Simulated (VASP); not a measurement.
Wanted: the native input for a VASP 6.6.1 run.

```
Task                               : single point
Functional                         : HSE06
Potentials or basis                : VASP PAW PBE potentials, release 64 (Sn_d, O)
Cutoff                             : 520 eV
k mesh                             : 4 × 4 × 4
Occupations                        : fermi-dirac, width 0.02 eV
Spin                               : no spin polarisation
Dipole correction                  : no
Grid for exact exchange (PRECFOCK) : Normal
Further INCAR settings             : ALGO = Normal; EDIFF = 1e-06; NBANDS = 28
Share of exact exchange            : 0.25
Screening parameter                : 0.2079 1/Å
```

SnO:

```
CELL_PARAMETERS angstrom
3.79265 0.00000 0.00000
0.00000 3.79265 0.00000
0.00000 0.00000 4.75821
ATOMIC_POSITIONS crystal
Sn 0.50000 0.00000 0.24103
Sn 0.00000 0.50000 0.75897
O 0.00000 0.00000 0.00000
O 0.50000 0.50000 0.00000
```

The input as run:

POSCAR

```
SnO
1.0
    3.7926486997      0.0000000000      0.0000000000
    0.0000000000      3.7926486997      0.0000000000
    0.0000000000      0.0000000000      4.7582138802
Sn O
2 2
Direct
    0.5000000000      0.0000000000      0.2410340763
    0.0000000000      0.5000000000      0.7589659237
    0.0000000000      0.0000000000      0.0000000000
    0.5000000000      0.5000000000      0.0000000000
```

INCAR.step1

```
SYSTEM = SnO
ALGO = Normal ; EDIFF = 1E-5
ENCUT = 520 ; GGA = PE
ISIF = 2 ; ISMEAR = -1
KPAR = 4 ; LASPH = .True.
LREAL = .False. ; LWAVE = .True.
NBANDS = 28 ; NELM = 80
PREC = Accurate ; SIGMA = 0.02
```

INCAR.step2

```
SYSTEM = SnO
ALGO = Normal ; EDIFF = 1E-6
ENCUT = 520 ; GGA = PE
HFSCREEN = 0.2079 ; ISIF = 2
ISMEAR = -1 ; ISTART = 1
KPAR = 4 ; LASPH = .True.
LCHARG = .True. ; LHFCALC = .True.
LREAL = .False. ; LVHAR = .True.
LWAVE = .False. ; NBANDS = 28
NELM = 80 ; PREC = Accurate
PRECFOCK = Normal ; SIGMA = 0.02
```

KPOINTS

```
k-points
0
Gamma
  4 4 4
  0 0 0
```

Potentials or basis: VASP PAW PBE potentials, release 64 (Sn_d, O).

The run is started by

```console
$ cat potpaw_PBE.64/Sn_d/POTCAR potpaw_PBE.64/O/POTCAR > POTCAR
$ cp INCAR.step1 INCAR
$ mpirun -np 4 vasp_std > vasp.out
$ cp INCAR.step2 INCAR
$ mpirun -np 4 vasp_std > vasp.out
```

It gave:

| Item | Value |
| --- | --- |
| Pressure | 1.2 GPa |
| Largest force | 0.055 eV/Å |
| Band gap on the k mesh | 0.25 eV (least direct gap 2.55 eV) |

Caveat: the PAW data sets were made with another functional, which shifts forces and pressure a little; spin-orbit coupling is left out, which moves the levels of the heavy elements.

It took 26 min on 4 MPI ranks on AMD EPYC 7R43 64-Core Processor (Zen 3), on a shared host, peak memory 0.26 GiB a rank.
